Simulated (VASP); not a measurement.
**MgS: relaxation of the atoms with LDA**

MgS:

```
Mg S
1.0
     0.00000    2.76896    2.81371
     2.76896    0.00000    2.81371
     2.76896    2.76896    0.00000
Mg S
1 1
Direct
  0.00000 0.00000 0.00000
  0.25000 0.25000 0.25000
```

This cell differs from its parent crystal: strained cell.

```yaml
Program: VASP 6.6.1
Task: relaxation of the atoms
Functional: LDA
Potentials_or_basis: VASP PAW LDA potentials, release 64 (Mg, S)
Cutoff: 520 eV
k_mesh: 6 × 6 × 6
Occupations: gaussian, width 0.02 eV
Spin: no spin polarisation
Dipole_correction: no
Further_INCAR_settings: ALGO = Normal; EDIFF = 1e-07; IBRION = 2; EDIFFG = -0.002; NSW = 60
```

| Property | Result |
| --- | --- |
| Pressure after relaxing | 0.6 GPa |
| Band gap on the k mesh | 3.43 eV |

Stress tensor (GPa, compression positive):
```
0.66 0.00 0.00
0.00 0.66 0.00
0.00 0.00 0.34
```

Final structure:
```xyz
2
Lattice="0.0000 2.7690 2.8137 2.7690 0.0000 2.8137 2.7690 2.7690 0.0000" Properties=species:S:1:pos:R:3 pbc="T T T"
Mg    0.0000    0.0000    0.0000
S     1.3845    1.3845    1.4069
```

Levels at points of the mesh, in eV from the valence-band top:
| k point | band 1 | band 2 | band 3 | band 4 | band 5 | band 6 | band 7 | band 8 |
| --- | --- | --- | --- | --- | --- | --- | --- | --- |
| (0.00, 0.00, 0.00) | -11.43 | -0.04 | 0.00 | 0.00 | 3.43 | 7.87 | 7.89 | 7.89 |
| (0.50, 0.00, 0.00) | -10.64 | -3.40 | -0.41 | -0.32 | 5.03 | 7.44 | 7.60 | 8.60 |
| (0.50, 0.50, 0.00) | -10.41 | -3.10 | -1.08 | -1.08 | 3.62 | 5.56 | 11.23 | 12.45 |
| (0.50, 0.00, 0.50) | -10.38 | -3.02 | -1.17 | -1.16 | 3.58 | 5.44 | 11.42 | 12.21 |

Wall time 8.2 s on 1 thread of Intel Xeon 8481C, on a shared host, peak memory 0.15 GiB.

Caveat: the cell differs from its parent crystal (strained cell). A k mesh can miss the band edges.
